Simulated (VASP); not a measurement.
Runs of VASP 6.6.1 on AlNi. The structure is that of space group P4/mmm (No. 123), or close to it. The cells are those of the table. 

| cell | further INCAR settings | gap on the mesh (eV) | pressure (GPa) |
| --- | --- | --- | --- |
| a = 2.985, b = 2.985, c = 2.668 Å, 2 atoms | ALGO = Fast; EDIFF = 1e-06; NBANDS = 14 | none | 3.8 |
| a = 2.744, b = 2.744, c = 3.132 Å, 2 atoms | ALGO = Fast; EDIFF = 1e-07; NBANDS = 14 | none | (a) |
| a = 2.792, b = 2.792, c = 3.055 Å, 2 atoms | ALGO = Fast; EDIFF = 1e-07; NBANDS = 14 | none | 3.1 |
| a = 3.033, b = 3.033, c = 2.668 Å, 2 atoms | ALGO = Fast; EDIFF = 1e-06; NBANDS = 14 | none | -1.2 |
| a = 2.792, b = 2.792, c = 3.132 Å, 2 atoms | ALGO = Fast; EDIFF = 1e-06; NBANDS = 14 | none | (b) |

Alike in all rows: task single point; level PBE; potentials or basis VASP PAW PBE potentials, release 64 (Al, Ni); no spin polarisation; k mesh 16 × 16 × 16; cutoff (eV) 520; smearing gaussian 0.15 eV.

**Question.** Estimate the missing entries.

**Answer.** (a) 5.0; (b) -0.8.

Caveats: the stress differs along the axes, from -0 to 12 GPa (at least some runs); the stress differs along the axes, from 1 to 7 GPa (at least some runs); the stress differs along the axes, from -0 to 5 GPa (at least some runs); the stress differs along the axes, from -6 to 8 GPa (at least some runs); the stress differs along the axes, from -4 to 1 GPa (at least some runs).

A gap of «none» marks levels without a gap at the run's occupations.

Time and hardware: 5 timed runs behind this (PBE single point; inputs of 2 atoms) needed 66 to 84 s of wall time each (median 79 s), on one MPI rank of Intel Xeon 6975P-C (Granite Rapids). Launch command: `mpirun -np 1 vasp_std > vasp.out`. The hosts were shared, so the times are rough.
